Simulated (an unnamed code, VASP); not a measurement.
## One calculation of KS8, two programs

INCAR

```
SYSTEM = KS8
ALGO = Normal
EDIFF = 1E-6
EDIFFG = -0.04
ENCUT = 600
GGA = PE
IBRION = 2
ISIF = 3
ISMEAR = 0
IVDW = 12
LASPH = .TRUE.
LCHARG = .FALSE.
LREAL = .FALSE.
LWAVE = .FALSE.
NELM = 60
NSW = 90
PREC = Accurate
SIGMA = 0.1
```

KPOINTS

```
k-points
0
G
  6 4 4
  0 0 0
```

File POSCAR:

```
KS8
1.0
    3.3931827600      0.0000000000      0.0000000000
    0.0000000000      5.8771650000      0.0000000000
    0.0000000000      0.0000000000      7.3929407100
K S
1 8
Direct
    0.5000000000      0.5000000000      0.0000000000
    0.5000000000      0.1666666700      0.7343451800
    0.0000000000      0.6666666700      0.7343451800
    0.0000000000      0.3333333300      0.7343451800
    0.5000000000      0.8333333300      0.7343451800
    0.0000000000      0.3333333300      0.2656548200
    0.5000000000      0.8333333300      0.2656548200
    0.5000000000      0.1666666700      0.2656548200
    0.0000000000      0.6666666700      0.2656548200
```

Input for the unnamed code:

```yaml
crystal:
  lattice:
    - [3.39318276, 0.0, 0.0]
    - [0.0, 5.877165, 0.0]
    - [0.0, 0.0, 7.39294071]
  atoms:
    - { symbol: K, position: [0.5, 0.5, 0.0] }
    - { symbol: S, position: [0.5, 0.16666667, 0.73434518] }
    - { symbol: S, position: [0.0, 0.66666667, 0.73434518] }
    - { symbol: S, position: [0.0, 0.33333333, 0.73434518] }
    - { symbol: S, position: [0.5, 0.83333333, 0.73434518] }
    - { symbol: S, position: [0.0, 0.33333333, 0.26565482] }
    - { symbol: S, position: [0.5, 0.83333333, 0.26565482] }
    - { symbol: S, position: [0.5, 0.16666667, 0.26565482] }
    - { symbol: S, position: [0.0, 0.66666667, 0.26565482] }
basis:
  ecutwfc: 420
kpoints:
  mp_grid: { grid: [6, 4, 4] }
hamiltonian:
  xc: pbe
  dispersion: d3bj
scf:
  occupations: { method: gaussian, width: 0.1 }
  lower_state_search: "off"
output:
  forces: true
  stress: true
  eigenvalues: true
relax:
  adjacent_minimum: "off"
  f_tol: 0.04
  max_steps: 70
  cell: { stress_tol: 0.4 }
```

Alike in both runs: task relaxation of cell and atoms; functional PBE; dispersion D3(BJ); k mesh 6 × 4 × 4; occupations gaussian, width 0.1 eV; no spin polarisation.

|  | VASP | unnamed code |
| --- | --- | --- |
| version | VASP 6.6.1 | unnamed code |
| potentials or method | VASP PAW PBE potentials, release 64 (K_sv, S) | scalar-relativistic, plane waves, PAW |
| plane-wave cutoff (eV) | 600 | 420 |
| valence electrons in the cell | 57 | 57 |

The unnamed code gave:

```
gap on the k mesh at the Fermi level, each at its own relaxed structure (eV)  : none
relaxed volume (Å³/atom)                                                      : 23.89
relaxed length of the cell vector where the two differ most in proportion (Å) : 8.042
```

Question: Estimate VASP's values.

Answer: gap on the k mesh at the Fermi level, each at its own relaxed structure (eV): none; relaxed volume (Å³/atom): 26.29; relaxed length of the cell vector where the two differ most in proportion (Å): 9.365.

A gap of «none» marks a metal or a gap that the smearing closes. One of these differences is far larger than is usual between the two programs; its cause wasn't traced.

Noted on VASP's run: the volume moved by over 15 %.

How long it took:

- unnamed code: 11 min of wall time on 1 thread of an Intel Xeon at 2.5 GHz (Skylake/Cascade Lake), started by `dft run input.yaml --threads 1 --pin off --max-ram 2560MiB --backend cpu --events-out ev --progress --plain --runs-dir out`.

Each time is that of a single run on a shared host, so it is rough. The unnamed code's time covers its whole relaxation, of 24 steps. The unnamed code was a development build. These times show the scale of the cost.
